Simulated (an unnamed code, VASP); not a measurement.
# Two plane-wave programs on Zn

Contents of INCAR:

```
SYSTEM = Zn
PREC     = Accurate       ! precision mode
ENCUT    = 520            ! plane-wave cutoff, eV
EDIFF    = 1E-7           ! SCF threshold, eV
ISMEAR   = -1             ! smearing method
SIGMA    = 0.1            ! smearing width, eV
LREAL    = .FALSE.        ! projectors in reciprocal space
LASPH    = .TRUE.         ! aspherical terms in the spheres
NELM     = 60             ! most SCF steps
ALGO     = Normal         ! electronic algorithm
ISIF     = 2              ! what is computed and relaxed
LWAVE    = .FALSE.        ! write WAVECAR
LCHARG   = .FALSE.        ! write CHGCAR
NBANDS   = 25             ! bands
```

File KPOINTS:

```
regular mesh
0
G
  15 15 5
  0 0 0
```

Contents of POSCAR:

```
Zn
1.0
    2.2681701700     -1.3084870100      0.0000000000
    2.2681701700      1.3084870100      0.0000000000
   -1.5917165400      0.0000000000      7.3004081900
Zn
3
Direct
    0.0000000000      0.0000000000      0.0000000000
    0.2219821400      0.2219821400      0.6654950200
    0.7780178600      0.7780178600      0.3345049800
```

Input for the unnamed code:

```yaml
crystal:
  lattice:
    - [2.26817017, -1.30848701, 0.0]
    - [2.26817017, 1.30848701, 0.0]
    - [-1.59171654, 0.0, 7.30040819]
  atoms:
    - { symbol: Zn, position: [0.0, 0.0, 0.0] }
    - { symbol: Zn, position: [0.22198214, 0.22198214, 0.66549502] }
    - { symbol: Zn, position: [0.77801786, 0.77801786, 0.33450498] }
kpoints:
  mp_grid:
    grid: [15, 15, 5]
hamiltonian:
  xc: lda
  pseudopotentials:
    kind: paw
scf:
  occupations:
    method: fermi_dirac
    width: 0.1
output:
  forces: true
  stress: true
  eigenvalues: true
```

Alike in both runs: task single point; functional LDA; k mesh 15 × 15 × 5; occupations fermi-dirac, width 0.1 eV; no spin polarisation.

|  | VASP | unnamed code |
| --- | --- | --- |
| version | VASP 6.6.1 | unnamed code |
| potentials or method | VASP PAW LDA potentials, release 64 (Zn), cutoff 520 eV | plane waves, PAW |
| valence electrons in the cell | 36 | 36 |

|  | VASP | unnamed code | unnamed code less VASP |
| --- | --- | --- | --- |
| gap on the k mesh at the Fermi level (eV) | none | none | - |
| pressure (GPa) | -4.6 | -5.2 | -0.63 |
| traceless stress, the component that is largest in VASP (GPa) | 2.65 | 2.84 | +0.191 |

LDA's correlation is that of Perdew and Zunger in VASP and of Perdew and Wang (1992) in the unnamed code. A gap of «none» marks a metal or a gap that the smearing closes.
